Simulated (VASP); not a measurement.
# Mo4HS8 in VASP: single point with PBE+D3(BJ)

Aim: the single point of Mo4HS8 with PBE+D3(BJ).

Program: VASP 6.6.1. These are calculated values, not measurements. Logs are shortened: lines on timing, memory, paths and dates and some standing lists are left out, and cuts for length are marked.

### 1 The cell of the first run

The cell holds a slab with vacuum, 13 atoms: a = 3.149 Å, b = 3.149 Å, c = 40.268 Å, α = 90.00°, β = 90.00°, γ = 120.00°.

### 2 Single point, PBE+D3(BJ), collinear spin

File INCAR:

```
PREC = Accurate
ENCUT = 450
EDIFF = 1E-6
ISMEAR = 0
SIGMA = 0.05
LREAL = F
LASPH = T
NELM = 300
ALGO = Normal
ISIF = 2
LWAVE = F
LCHARG = F
ISPIN = 2
MAGMOM = 0 0 0 0 0 0 0 0 0 0 0 0 1
LORBIT = 11
LMAXMIX = 4
LDIPOL = T
IDIPOL = 3
DIPOL = 0.5 0.5 0.499
GGA = PE
IVDW = 12
NBANDS = 68
GGA_COMPAT = F
NELMDL = -8
AMIX = 0.1
BMIX = 1E-4
AMIX_MAG = 0.4
BMIX_MAG = 1E-4
KPAR = 4
```

File KPOINTS:

```
Automatic mesh
0
Gamma
  9 9 1
```

File POSCAR:

```
Mo4HS8
1.0
    3.1493511256      0.0000000000      0.0000000000
   -1.5746755628      2.7274180802      0.0000000000
    0.0000000000      0.0000000000     40.2678641426
S Mo H
8 4 1
Direct
    0.3333333333      0.6666666667      0.2110864378
    0.3333333333      0.6666666667      0.2888589590
    0.6666666667      0.3333333333      0.3612155065
    0.6666666667      0.3333333333      0.4389880277
    0.3333333333      0.6666666667      0.5113289256
    0.3333333333      0.6666666667      0.5891300528
    0.6666666667      0.3333333333      0.6619112000
    0.6666666667      0.3333333333      0.7411434853
    0.6666666667      0.3333333333      0.2499726983
    0.3333333333      0.6666666667      0.4001017671
    0.6666666667      0.3333333333      0.5502239609
    0.3333333333      0.6666666667      0.7009936977
    0.6666666667      0.3333333333      0.7763598390
```

Potentials or basis: VASP PAW PBE potentials, release 64 (S, Mo_sv, H).

On the command line:

```bash
cat potpaw_PBE.64/S/POTCAR potpaw_PBE.64/Mo_sv/POTCAR potpaw_PBE.64/H/POTCAR > POTCAR
mpirun -np 4 vasp_std > vasp.out
```

OUTCAR:

```text
PREC = Accurate
   ENCUT = 450
   EDIFF = 1E-6
   ISMEAR = 0
   LREAL = F
   LASPH = T
   NELM = 300
   ISIF = 2
   ISPIN = 2
   LORBIT = 11
   GGA = PE
   IVDW = 12
   NELMDL = -8
   AMIX = 0.1
   AMIX_MAG = 0.4
 IVDW          = 12

 ion  position               nearest neighbor table
   1  0.333  0.667  0.211-   9 2.40   9 2.40   9 2.40
   2  0.333  0.667  0.289-   9 2.40   9 2.40   9 2.40
   3  0.667  0.333  0.361-  10 2.40  10 2.40  10 2.40
   4  0.667  0.333  0.439-  10 2.40  10 2.40  10 2.40
   5  0.333  0.667  0.511-  11 2.40  11 2.40  11 2.40
   6  0.333  0.667  0.589-  11 2.40  11 2.40  11 2.40
   7  0.667  0.333  0.662-  12 2.40  12 2.40  12 2.40
   8  0.667  0.333  0.741-  13 1.42  12 2.43  12 2.43  12 2.43
   9  0.667  0.333  0.250-   1 2.40   1 2.40   1 2.40   2 2.40   2 2.40   2 2.40
  10  0.333  0.667  0.400-   3 2.40   4 2.40   3 2.40   4 2.40   3 2.40   4 2.40
  11  0.667  0.333  0.550-   5 2.40   5 2.40   5 2.40   6 2.40   6 2.40   6 2.40
  12  0.333  0.667  0.701-   7 2.40   7 2.40   7 2.40   8 2.43   8 2.43   8 2.43
  13  0.667  0.333  0.776-   8 1.42

  LATTYP: Found a hexagonal cell.
 ALAT       =     3.1493511256
 C/A-ratio  =    12.7860827633

  Lattice vectors:

 A1 = (   3.1493511256,   0.0000000000,   0.0000000000)
 A2 = (  -1.5746755628,   2.7274180802,   0.0000000000)
 A3 = (   0.0000000000,   0.0000000000,  40.2678641426)

Analysis of symmetry for initial positions (statically):
=====================================================================
 Subroutine PRICEL returns:
 Original cell was already a primitive cell.

 Routine SETGRP: Setting up the symmetry group for a
 hexagonal supercell.

 Subroutine GETGRP returns: Found  6 space group operations
 (whereof  6 operations were pure point group operations)
 out of a pool of 24 trial point group operations.

The static configuration has the point symmetry C_3v.

Analysis of symmetry for dynamics (positions and initial velocities):
=====================================================================
 Subroutine PRICEL returns:
 Original cell was already a primitive cell.

 Routine SETGRP: Setting up the symmetry group for a
 hexagonal supercell.

 Subroutine GETGRP returns: Found  6 space group operations
 (whereof  6 operations were pure point group operations)
 out of a pool of 24 trial point group operations.

The dynamic configuration has the point symmetry C_3v.

Analysis of structural, dynamic, and magnetic symmetry:
=====================================================================
 Subroutine PRICEL returns:
 Original cell was already a primitive cell.

 Routine SETGRP: Setting up the symmetry group for a
 hexagonal supercell.

 Subroutine GETGRP returns: Found  6 space group operations
 (whereof  6 operations were pure point group operations)
 out of a pool of 24 trial point group operations.

The overall configuration has the point symmetry C_3v.

 Subroutine INISYM returns: Found  6 space group operations
 (whereof  6 operations are pure point group operations),
 and found     1 'primitive' translations

----------------------------------------------------------------------------------------

                                     Primitive cell

  volume of cell :     345.8847

  direct lattice vectors                    reciprocal lattice vectors
     3.149351126  0.000000000  0.000000000     0.317525725  0.183323563  0.000000000
    -1.574675563  2.727418080  0.000000000     0.000000000  0.366647126  0.000000000
     0.000000000  0.000000000 40.267864143     0.000000000  0.000000000  0.024833699

  length of vectors
     3.149351126  3.149351126 40.267864143     0.366647126  0.366647126  0.024833699

  position of ions in fractional coordinates (direct lattice)
     0.333333333  0.666666667  0.211086438
     0.333333333  0.666666667  0.288858959
     0.666666667  0.333333333  0.361215507
     0.666666667  0.333333333  0.438988028
     0.333333333  0.666666667  0.511328926
     0.333333333  0.666666667  0.589130053
     0.666666667  0.333333333  0.661911200
[... 81 lines left out ...]
   EDIFF  = 0.1E-05   stopping-criterion for ELM
   LREAL  =      F    real-space projection
[... 7 lines left out ...]
   TEBEG  =    0.0;   TEEND  =   0.0 temperature during run
   PSTRESS=    0.0 pullay stress
   NELECT =     105.0000    total number of electrons
   NUPDOWN=      -1.0000    fix difference up-down
   EMIN   =  10.00;   EMAX   =-10.00  energy-range for DOS
   EFERMI =   0.00;   METHOD = LEGACY
   ISMEAR =     0;   SIGMA  =   0.05  broadening in eV -4-tet -1-fermi 0-gaus
   EFERMI_NEDOS =   21; number of points for ismear=-14 and -15
   IALGO  =     38    algorithm
   IMIX   =      4    mixing-type and parameters
     AMIX     =   0.10;   BMIX     =  0.00
     AMIX_MAG =   0.40;   BMIX_MAG =  0.00
  volume/ion in A,a.u.               =      26.61       179.55
  Fermi-wavevector in a.u.,A,eV,Ry     =   1.100257  2.079184 16.470743  1.210565
  Thomas-Fermi vector in A             =   2.236665
   LORBIT       =     11    0 simple, 1 ext, 2 COOP (PROOUT), +10 PAW based schemes
   GGA     = PE    functional components
   LHFCALC =     F    Hartree Fock is set to
   AEXX    =    0.0000 exact exchange contribution
   IVDW    =    12    specifies the selected vdW correction
   LEPSILON=     F    determine dielectric tensor
   LRPA    =     F    only Hartree local field effects (RPA)
 spin polarized calculation
 Gauss-broadening in eV      SIGMA  =   0.05
  energy-cutoff  :      450.00
  volume of cell :      345.88
 maximum number of plane-waves:      7627
 NGX is ok and might be reduce to    24

 dipolmoment           0.000000      0.000000      0.008769 electrons x Angstroem

 number of electron     105.0000002 magnetization      -0.0029153

 number of electron     105.0000002 magnetization       0.0032324

 dipolmoment           0.000000      0.000000     -0.083758 electrons x Angstroem

 Free energy of the ion-electron system (eV)
  ---------------------------------------------------
  ext. energy  EPLUGINS =         0.00000000
  ---------------------------------------------------
  free energy    TOTEN  =       -88.75334097 eV

  energy without entropy =      -88.74874157  energy(sigma->0) =      -88.75104127

 E-fermi :   3.4549     XC(G=0):  -7.0823

 val. band max:        3.3946299889   @ k =   0.3333   0.0000   0.0000
 cond. band min:       3.4637869248   @ k =   0.3333   0.1111   0.0000
 fundamental gap:      0.0691569359
 Fermi energy:         3.4549219228

 spin component 1

 k-point     1 :       0.0000    0.0000    0.0000
  band No.  band energies     occupation
      1     -58.6038      1.00000
      2     -58.3031      1.00000
      3     -58.2917      1.00000
      4     -58.2735      1.00000
      5     -32.8256      1.00000
      6     -32.5158      1.00000
[... 793 lines left out ...]
     63       6.1095      0.00000
     64       6.1633      0.00000
 Fermi energy:         3.4549219228

 spin component 2

 k-point     1 :       0.0000    0.0000    0.0000
  band No.  band energies     occupation
      1     -58.6027      1.00000
      2     -58.3029      1.00000
      3     -58.2918      1.00000
      4     -58.2730      1.00000
      5     -32.8243      1.00000
      6     -32.5145      1.00000
[... 793 lines left out ...]
     63       6.1095      0.00000
     64       6.1635      0.00000
 [bands above 64 left out]

------------------------ aborting loop because EDIFF is reached ----------------------------------------

 vacuum level on the upper side and lower side of the slab       (xc-potential included)        -1.031         0.634

 Edisp (eV)   -4.95689

 E8    (eV) :    -2.0222

  FORCE on cell =-STRESS in cart. coord.  units (eV):
  Direction    XX          YY          ZZ          XY          YZ          ZX
  --------------------------------------------------------------------------------------
  -------------------------------------------------------------------------------------
  Total       0.62499     0.62499    -0.15827    -0.00000    -0.00000     0.00000
  in kB       2.89501     2.89501    -0.73311    -0.00000    -0.00000     0.00000
  external pressure =        1.69 kB  Pullay stress =        0.00 kB

 VOLUME and BASIS-vectors are now :
 -----------------------------------------------------------------------------
  energy-cutoff  :      450.00
  volume of cell :      345.88
      direct lattice vectors                 reciprocal lattice vectors
     3.149351126  0.000000000  0.000000000     0.317525725  0.183323563  0.000000000
    -1.574675563  2.727418080  0.000000000     0.000000000  0.366647126  0.000000000
     0.000000000  0.000000000 40.267864143     0.000000000  0.000000000  0.024833699

 POSITION                                       TOTAL-FORCE (eV/Angst)
 -----------------------------------------------------------------------------------
     -0.00000      1.81828      8.50000         0.000000     -0.000000     -0.034004
     -0.00000      1.81828     11.63173        -0.000000     -0.000000      0.003481
      1.57468      0.90914     14.54538         0.000000     -0.000000      0.013869
      1.57468      0.90914     17.67711         0.000000     -0.000000     -0.013416
     -0.00000      1.81828     20.59012         0.000000     -0.000000      0.015702
     -0.00000      1.81828     23.72301        -0.000000      0.000000     -0.015896
      1.57468      0.90914     26.65375        -0.000000     -0.000000      0.015781
      1.57468      0.90914     29.84427        -0.000000     -0.000000      0.074243
      1.57468      0.90914     10.06587         0.000000     -0.000000      0.023104
     -0.00000      1.81828     16.11124         0.000000      0.000000      0.002822
      1.57468      0.90914     22.15634        -0.000000      0.000000     -0.001542
     -0.00000      1.81828     28.22752         0.000000     -0.000000     -0.040564
      1.57468      0.90914     31.26235        -0.000000     -0.000000     -0.043578
 -----------------------------------------------------------------------------------
    total drift:                               -0.000000      0.000000     -0.002196

  FREE ENERGIE OF THE ION-ELECTRON SYSTEM (eV)
  ---------------------------------------------------
  free  energy   TOTEN  =       -93.7102304910 eV

  energy  without entropy=      -93.7056310898  energy(sigma->0) =      -93.70793079

 vacuum level on the upper side and lower side of the slab         6.552         8.212

 total charge

# of ion       s       p       d       tot
------------------------------------------
    1        1.364   2.345   0.000   3.709
    2        1.366   2.344   0.000   3.709
    3        1.366   2.343   0.000   3.708
    4        1.366   2.343   0.000   3.709
    5        1.366   2.342   0.000   3.708
    6        1.366   2.343   0.000   3.709
    7        1.367   2.324   0.000   3.691
    8        1.340   2.403   0.000   3.744
    9        2.294   6.226   3.962  12.482
   10        2.294   6.225   3.966  12.485
   11        2.293   6.225   3.966  12.484
   12        2.274   6.196   4.005  12.476
   13        0.515   0.029   0.000   0.544
--------------------------------------------------
tot         20.570  43.688  15.899  80.157

 magnetization (x)

# of ion       s       p       d       tot
------------------------------------------
    1       -0.000  -0.000   0.000  -0.000
    2       -0.000  -0.000   0.000  -0.000
    3       -0.000   0.000   0.000   0.000
    4       -0.000  -0.000   0.000  -0.000
    5       -0.000  -0.000   0.000  -0.000
    6       -0.000  -0.000   0.000  -0.000
    7       -0.000  -0.000   0.000  -0.000
    8        0.000   0.000   0.000   0.000
    9        0.000   0.000   0.000   0.000
   10       -0.000  -0.000  -0.000  -0.000
   11        0.000   0.000   0.000   0.000
   12        0.000   0.000   0.002   0.002
   13        0.000   0.000   0.000   0.000
--------------------------------------------------
tot          0.000  -0.000   0.002   0.002
```

It took 52 min on 4 MPI ranks of Intel Xeon Platinum 8375C at 2.90GHz (Ice Lake), shared host; peak memory 0.75 GiB.

What came out:

```yaml
Free_energy: -93.7102 eV
Largest_force: 0.074 eV/Å
Net_moment: 0.00 μB per cell
Valence_electrons_inside_the_program's_atomic_spheres: S 3.71, 3.69, 3.74 (each value once); Mo 12.48; H 0.54
Dispersion_energy_per_atom: -0.381 eV
```

Forces on the atoms (eV/Å):
```
S    0.000  0.000 -0.034
S    0.000  0.000  0.003
S    0.000  0.000  0.014
S    0.000  0.000 -0.013
S    0.000  0.000  0.016
S    0.000  0.000 -0.016
S    0.000  0.000  0.016
S    0.000  0.000  0.074
Mo   0.000  0.000  0.023
Mo   0.000  0.000  0.003
Mo   0.000  0.000 -0.002
Mo   0.000  0.000 -0.041
H    0.000  0.000 -0.044
```

Levels at points of the mesh, in eV from the Fermi level:
Spin up:
```tsv
k point	band 49	band 50	band 51	band 52	band 53	band 54	band 55	band 56
(0.00, 0.00, 0.00)	-1.56	-0.98	-0.55	-0.29	0.87	0.87	1.12	1.65
```
Spin down:
```csv
k point,band 48,band 49,band 50,band 51,band 52,band 53,band 54,band 55,band 56,band 57
"(0.00, 0.00, 0.00)",-2.24,-1.56,-0.98,-0.55,-0.29,0.87,0.87,1.12,1.65,1.65
```
